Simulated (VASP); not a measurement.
Wanted: the native input for a VASP 6.6.1 run.

```
Task                   : single point
Functional             : LDA
Potentials or basis    : VASP PAW LDA potentials, release 64 (Sr_sv, La)
Cutoff                 : 500 eV
k mesh                 : 4 × 4 × 4
Occupations            : fermi-dirac, width 0.15 eV
Spin                   : no spin polarisation
Dipole correction      : no
Further INCAR settings : ALGO = Normal; EDIFF = 1e-06; NBANDS = 28
```

The structure of Sr3La lies in POSCAR:

```
Sr3La
1.0
    0.0000000000      4.5862120000      4.5862120000
    4.5862120000      0.0000000000      4.5862120000
    4.5862120000      4.5862120000      0.0000000000
Sr La
3 1
Direct
    0.2500000000      0.2500000000      0.2500000000
    0.7500000000      0.7500000000      0.7500000000
    0.5000000000      0.5000000000      0.5000000000
    0.0000000000      0.0000000000      0.0000000000
```

The input as run:

INCAR

```
SYSTEM = Sr3La
  PREC = Accurate
  ENCUT = 500
  EDIFF = 1E-6
  ISMEAR = -1
  SIGMA = 0.15
  LREAL = .False.
  LASPH = .True.
  NELM = 200
  ALGO = Normal
  ISIF = 2
  LWAVE = .False.
  LCHARG = .False.
  GGA = CA
  NBANDS = 28
  GGA_COMPAT = .False.
  LMAXMIX = 6
```

KPOINTS

```
Automatic mesh
0
Gamma
  4 4 4
  0 0 0
```

Potentials or basis: VASP PAW LDA potentials, release 64 (Sr_sv, La).

The run is started by

```console
$ cat potpaw_LDA.64/Sr_sv/POTCAR potpaw_LDA.64/La/POTCAR > POTCAR
$ mpirun -np 1 vasp_std > vasp.out
```

Results of the run:

| Item | Value |
| --- | --- |
| Pressure | -1.5 GPa |
| Band gap on the k mesh | zero (an odd number of electrons rules out a gap without spin polarisation) |

Caveat: spin-orbit coupling is left out, which moves the levels of the heavy elements.

It took 110 s on 1 thread of Intel Xeon 8481C (shared host), peak memory 0.27 GiB.
